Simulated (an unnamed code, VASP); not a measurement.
## Two plane-wave programs on Zn5BiO

```
CELL_PARAMETERS angstrom
3.10000 0.00000 0.00000
-1.55000 2.68468 0.00000
0.00000 0.00000 13.00000
ATOMIC_POSITIONS crystal
Zn 0.33333 0.66667 0.94000
Zn 0.00000 0.00000 0.15200
Zn 0.66667 0.33333 0.79500
Zn 0.00000 0.00000 0.64500
Zn 0.33333 0.66667 0.30500
Bi 0.66667 0.33333 0.47500
O 0.00000 0.00000 0.00000
```

Alike in both runs: task relaxation of cell and atoms; functional PBE; k mesh 6 × 6 × 2; occupations gaussian, width 0.2 eV; no spin polarisation.

|  | VASP | unnamed code |
| --- | --- | --- |
| version | VASP 6.6.1 | unnamed code |
| potentials or method | VASP PAW PBE potentials, release 64 (Zn, Bi_d, O), cutoff 600 eV | scalar-relativistic, plane waves, PAW |
| valence electrons in the cell | 81 | 81 |

The unnamed code gave:

```
gap on the k mesh at the Fermi level, each at its own relaxed structure (eV)  : none
relaxed volume (Å³/atom)                                                      : 18.00
relaxed length of the cell vector where the two differ most in proportion (Å) : 3.313
```

Question: Which values does VASP return?

Answer: gap on the k mesh at the Fermi level, each at its own relaxed structure (eV): none; relaxed volume (Å³/atom): 18.10; relaxed length of the cell vector where the two differ most in proportion (Å): 3.322.

A gap of «none» marks a metal or a gap that the smearing closes.

The k mesh is coarse, so the values compare programs but aren't converged. Spin-orbit coupling is off throughout. Noted on VASP's run: the volume moved by over 15 %.

Time and hardware:

- unnamed code: 31 s of wall time on 1 thread of an Intel Xeon 6975P-C (Granite Rapids), started by `dft run input.yaml --threads 1 --pin off --max-ram 2560MiB --backend cpu --events-out ev --progress --plain --runs-dir out`.

Each run was timed once on a host shared with other jobs, which can slow it. The unnamed code's time covers its whole relaxation, of 7 steps. The unnamed code was a development build.
